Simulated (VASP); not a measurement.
# AlCd in VASP: further runs, part 2 of 2

VASP 6.6.1. The steps go on from the part before.

**4. Single point, PBE (atoms moved at random)**

INCAR

```
  PREC = Accurate
  ENCUT = 520
  EDIFF = 1E-6
  ISMEAR = -1
  SIGMA = 0.05
  LREAL = F
  LASPH = T
  NELM = 60
  ALGO = Fast
  ISIF = 2
  LWAVE = F
  LCHARG = T
  GGA = PE
  LELF = T
  LVHAR = T
  NBANDS = 14
```

KPOINTS

```
Automatic mesh
0
Gamma
  9 9 9
```

POSCAR

```
AlCd
1.0
    1.8946941800      1.0939021900      3.1443819500
   -1.8946941800      1.0939021900      3.1443819500
    0.0000000000     -2.1878043900      3.1443819500
Al Cd
1 1
Direct
    0.5098970000      0.5020040000      0.5010690000
    0.0155230000     -0.0177400000      0.0071220000
```

Potentials or basis: VASP PAW PBE potentials, release 64 (Al, Cd).

Launch:

```bash
> cat potpaw_PBE.64/Al/POTCAR potpaw_PBE.64/Cd/POTCAR > POTCAR
> mpirun -np 1 vasp_std > vasp.out
```

OUTCAR:

```text
PREC = Accurate
   ENCUT = 520
   EDIFF = 1E-6
   ISMEAR = -1
   LREAL = F
   LASPH = T
   NELM = 60
   ISIF = 2
   GGA = PE

 ion  position               nearest neighbor table
   1  0.510  0.502  0.501-   2 2.66   2 2.66   2 2.66   2 2.73   2 2.73   2 2.73
   2  0.016  0.982  0.007-   1 2.66   1 2.66   1 2.66   1 2.73   1 2.73   1 2.73

  LATTYP: Found a trigonal (rhomboedric) cell.
 ALAT       =     3.8306169065
 COS(alpha) =     0.5107049799

  Lattice vectors:

 A1 = (   1.8946941800,   1.0939021900,   3.1443819500)
 A2 = (  -1.8946941800,   1.0939021900,   3.1443819500)
 A3 = (   0.0000000000,  -2.1878043900,   3.1443819500)

Analysis of symmetry for initial positions (statically):
=====================================================================
 Subroutine PRICEL returns:
 Original cell was already a primitive cell.

 Routine SETGRP: Setting up the symmetry group for a
 trigonal (rhombohedral) supercell.

 Subroutine GETGRP returns: Found  1 space group operations
 (whereof  1 operations were pure point group operations)
 out of a pool of 12 trial point group operations.

The static configuration has the point symmetry C_1 .

Analysis of symmetry for dynamics (positions and initial velocities):
=====================================================================
 Subroutine PRICEL returns:
 Original cell was already a primitive cell.

 Routine SETGRP: Setting up the symmetry group for a
 trigonal (rhombohedral) supercell.

 Subroutine GETGRP returns: Found  1 space group operations
 (whereof  1 operations were pure point group operations)
 out of a pool of 12 trial point group operations.

The dynamic configuration has the point symmetry C_1 .

 Subroutine INISYM returns: Found  1 space group operations
 (whereof  1 operations are pure point group operations),
 and found     1 'primitive' translations

----------------------------------------------------------------------------------------

                                     Primitive cell

  volume of cell :      39.1025

  direct lattice vectors                    reciprocal lattice vectors
     1.894694180  1.093902190  3.144381950     0.263894831  0.152359752  0.106009174
    -1.894694180  1.093902190  3.144381950    -0.263894831  0.152359752  0.106009174
     0.000000000 -2.187804390  3.144381950     0.000000000 -0.304719504  0.106009174

  length of vectors
     3.830616907  3.830616907  3.830616908     0.322632795  0.322632795  0.322632796

  position of ions in fractional coordinates (direct lattice)
     0.509897000  0.502004000  0.501069000
     0.015523000  0.982260000  0.007122000

  ion indices of the primitive-cell ions
   primitive index   ion index
                 1           1
                 2           2

----------------------------------------------------------------------------------------

 KPOINTS: Automatic mesh

Automatic generation of k-mesh.
 Grid dimensions read from file:
 generate k-points for:    9    9    9

 Generating k-lattice:

  Cartesian coordinates                     Fractional coordinates (reciprocal lattice)
     0.029321648  0.016928861  0.011778797     0.111111111  0.000000000  0.000000000
    -0.029321648  0.016928861  0.011778797     0.000000000  0.111111111  0.000000000
     0.000000000 -0.033857723  0.011778797     0.000000000  0.000000000  0.111111111

[... 40 lines left out ...]
   total plane-waves  NPLWV =  21952
   dimension x,y,z NGX =    28 NGY =   28 NGZ =   28
   dimension x,y,z NGXF=    56 NGYF=   56 NGZF=   56
   ions per type =               1   1
   NGX,Y,Z   is equivalent  to a cutoff of  12.15, 12.15, 12.15 a.u.
   NGXF,Y,Z  is equivalent  to a cutoff of  24.30, 24.30, 24.30 a.u.
 SYSTEM =  unknown system
   PREC   = accura    normal or accurate (medium, high low for compatibility)
   ISTART =      0    job   : 0-new  1-cont  2-samecut
   ICHARG =      2    charge: 1-file 2-atom 10-const
   ISPIN  =      1    spin polarized calculation?
   LNONCOLLINEAR =      F non collinear calculations
   LSORBIT =      F    spin-orbit coupling
   LASPH  =      T    aspherical Exc in radial PAW
   ENCUT  =  520.0 eV  38.22 Ry    6.18 a.u.   7.12  7.12  7.12*2*pi/ulx,y,z
   NELM   =     60;   NELMIN=  2; NELMDL= -5     # of ELM steps
   EDIFF  = 0.1E-05   stopping-criterion for ELM
   LREAL  =      F    real-space projection
   EDIFFG = 0.1E-04   stopping-criterion for IOM
   NSW    =      0    number of steps for IOM
   IBRION =     -1    ionic relax: 0-MD 1-quasi-New 2-CG
   NFREE  =      0    steps in history (QN), initial steepest desc. (CG)
   ISIF   =      2    stress and relaxation
   ISYM   =      2    0-nonsym 1-usesym 2-fastsym
   POTIM  = 0.5000    time-step for ionic-motion
   TEBEG  =    0.0;   TEEND  =   0.0 temperature during run
   PSTRESS=    0.0 pullay stress
   NELECT =      15.0000    total number of electrons
   NUPDOWN=      -1.0000    fix difference up-down
   EMIN   =  10.00;   EMAX   =-10.00  energy-range for DOS
   EFERMI =   0.00;   METHOD = LEGACY
   ISMEAR =    -1;   SIGMA  =   0.05  broadening in eV -4-tet -1-fermi 0-gaus
   EFERMI_NEDOS =   21; number of points for ismear=-14 and -15
   IALGO  =     68    algorithm
   IMIX   =      4    mixing-type and parameters
     AMIX     =   0.40;   BMIX     =  1.00
     AMIX_MAG =   1.60;   BMIX_MAG =  1.00
  volume/ion in A,a.u.               =      19.55       131.94
  Fermi-wavevector in a.u.,A,eV,Ry     =   1.189517  2.247861 19.251562  1.414950
  Thomas-Fermi vector in A             =   2.325622
   LORBIT       =      0    0 simple, 1 ext, 2 COOP (PROOUT), +10 PAW based schemes
   GGA     = PE    functional components
   LHFCALC =     F    Hartree Fock is set to
   AEXX    =    0.0000 exact exchange contribution
   IVDW    =     0    specifies the selected vdW correction
   LEPSILON=     F    determine dielectric tensor
   LRPA    =     F    only Hartree local field effects (RPA)
 non-spin polarized calculation
 RMM-DIIS sequential band-by-band and
  energy-cutoff  :      520.00
  volume of cell :       39.10
 maximum number of plane-waves:      1062
   NGX = 15   NGY = 15   NGZ = 15

 number of electron      15.0000001 magnetization

 Free energy of the ion-electron system (eV)
  ---------------------------------------------------
  ext. energy  EPLUGINS =         0.00000000
  ---------------------------------------------------
  free energy    TOTEN  =        -3.57580867 eV

  energy without entropy =       -3.56881050  energy(sigma->0) =       -3.57230959

 E-fermi :   4.7683     XC(G=0): -10.5174

 val. band max:        4.7672728337   @ k =   0.4444  -0.3333   0.4444
 cond. band min:       4.8072697138   @ k =   0.4444   0.4444  -0.0000
 fundamental gap:      0.0399968801
 Fermi energy:         4.7682741061

 k-point     1 :       0.0000    0.0000    0.0000
  band No.  band energies     occupation
      1      -4.9318      2.00000
      2      -4.4496      2.00000
      3      -4.4489      2.00000
      4      -4.3968      2.00000
      5      -4.3768      2.00000
      6      -4.3761      2.00000
      7       8.3469      0.00000
      8       8.6365      0.00000
      9       8.6445      0.00000
     10      12.5584      0.00000
     11      12.8296      0.00000
     12      12.8527      0.00000
     13      13.8018      0.00000
     14      13.8706      0.00000
[... 377 lines left out ...]
      1      -4.6344      2.00000
      2      -4.4989      2.00000
      3      -4.4718      2.00000
      4      -4.2851      2.00000
      5      -4.2026      2.00000
      6      -3.1750      2.00000
      7       3.4189      2.00000
      8       7.1109      0.00000
      9       8.5518      0.00000
     10       9.0411      0.00000
     11      11.9029      0.00000
     12      12.7056      0.00000
     13      13.8289      0.00000
     14      15.1322      0.00000

 [... further k-points ...]

------------------------ aborting loop because EDIFF is reached ----------------------------------------

  FORCE on cell =-STRESS in cart. coord.  units (eV):
  Direction    XX          YY          ZZ          XY          YZ          ZX
  --------------------------------------------------------------------------------------
  -------------------------------------------------------------------------------------
  Total        2.7372249      2.7638763      2.7085535      0.0224006     -0.0033670      0.0081951
  in kB      112.1545501    113.2465622    110.9797761      0.9178366     -0.1379581      0.3357845
  external PRESSURE =     112.1269628 kB  Pullay stress =       0.0000000 kB

 VOLUME and BASIS-vectors are now :
 -----------------------------------------------------------------------------
  energy-cutoff  :      520.00
  volume of cell :       39.10
      direct lattice vectors                 reciprocal lattice vectors
     1.894694180  1.093902190  3.144381950     0.263894831  0.152359752  0.106009174
    -1.894694180  1.093902190  3.144381950    -0.263894831  0.152359752  0.106009174
     0.000000000 -2.187804390  3.144381950     0.000000000 -0.304719504  0.106009174

 POSITION                                       TOTAL-FORCE (eV/Angst)
 -----------------------------------------------------------------------------------
      0.01495      0.01068      4.75736         0.235049     -0.140551     -0.130111
     -1.83167      1.07590      3.15981        -0.235049      0.140551      0.130111
 -----------------------------------------------------------------------------------
    total drift:                               -0.000378      0.000651      0.000081

  FREE ENERGIE OF THE ION-ELECTRON SYSTEM (eV)
  ---------------------------------------------------
  free  energy   TOTEN  =        -3.5758086728 eV

  energy  without entropy=       -3.5688105048  energy(sigma->0) =       -3.57230959
```

OSZICAR:

```text
N       E                     dE             d eps       ncg     rms          rms(c)
DAV:   1     0.773847454011E+02    0.77385E+02   -0.72116E+03 10500   0.949E+02
DAV:   2    -0.191084856952E+01   -0.79296E+02   -0.73432E+02 11762   0.233E+02
DAV:   3    -0.378762529586E+01   -0.18768E+01   -0.18741E+01 12842   0.374E+01
DAV:   4    -0.379582275869E+01   -0.81975E-02   -0.81970E-02 12010   0.245E+00
DAV:   5    -0.379593377242E+01   -0.11101E-03   -0.11101E-03 12938   0.304E-01    0.424E+00
RMM:   6    -0.359113362479E+01    0.20480E+00   -0.48984E-01 10247   0.647E+00    0.347E+00
RMM:   7    -0.357972735172E+01    0.11406E-01   -0.15551E-02 10770   0.799E-01    0.188E+00
RMM:   8    -0.357577633615E+01    0.39510E-02   -0.30519E-03 11249   0.655E-01    0.537E-02
RMM:   9    -0.357580113403E+01   -0.24798E-04   -0.26133E-04 11560   0.154E-01    0.368E-02
RMM:  10    -0.357580922982E+01   -0.80958E-05   -0.61807E-05 11510   0.877E-02    0.249E-02
RMM:  11    -0.357580816587E+01    0.10639E-05   -0.15343E-05 11789   0.390E-02    0.167E-02
RMM:  12    -0.357580867279E+01   -0.50692E-06   -0.31417E-06  9371   0.167E-02
   1 F= -.35758087E+01 E0= -.35723096E+01  d E =-.699817E-02
```

Wall time 2.5 min (1 thread of Intel Xeon Platinum 8488C (Sapphire Rapids), shared host); peak memory 0.32 GiB.

What came out:

```
Free energy            : -3.5758 eV
Pressure               : 11.2 GPa
Largest force          : 0.303 eV/Å
Band gap on the k mesh : zero (an odd number of electrons rules out a gap without spin polarisation)
```

Forces on the atoms (eV/Å):
```
Al   0.235 -0.141 -0.130
Cd  -0.235  0.141  0.130
```

Stress tensor (GPa, compression positive):
```
11.22  0.09  0.03
 0.09 11.32 -0.01
 0.03 -0.01 11.10
```

Levels at points of the mesh, in eV from the Fermi level:
| k point | band 3 | band 4 | band 5 | band 6 | band 7 | band 8 | band 9 | band 10 | band 11 | band 12 |
| --- | --- | --- | --- | --- | --- | --- | --- | --- | --- | --- |
| (0.00, 0.00, 0.00) | -9.22 | -9.17 | -9.15 | -9.14 | 3.58 | 3.87 | 3.88 | 7.79 | 8.06 | 8.08 |

Caveat: the cell differs from its parent crystal (atoms moved at random); the cell stands under pressure.

**5. The runs side by side**

| cell | gap on the mesh (eV) | pressure (GPa) |
| --- | --- | --- |
| a = 3.881 Å, angles 59.3°, 2 atoms, atomic positions A | none | 7.8 |
| a = 3.906 Å, angles 59.3°, 2 atoms, atomic positions A | none | 6.4 |
| a = 3.831 Å, angles 59.3°, 2 atoms, atomic positions B | none | 11.2 |

Alike in all rows: task single point; level PBE; potentials or basis VASP PAW PBE potentials, release 64 (Al, Cd); no spin polarisation; k mesh 9 × 9 × 9; cutoff (eV) 520; smearing fermi-dirac 0.05 eV.

Caveats: the cell stands under pressure.

Total energies depend on the potentials used, so only differences within one code and one set of settings carry meaning.
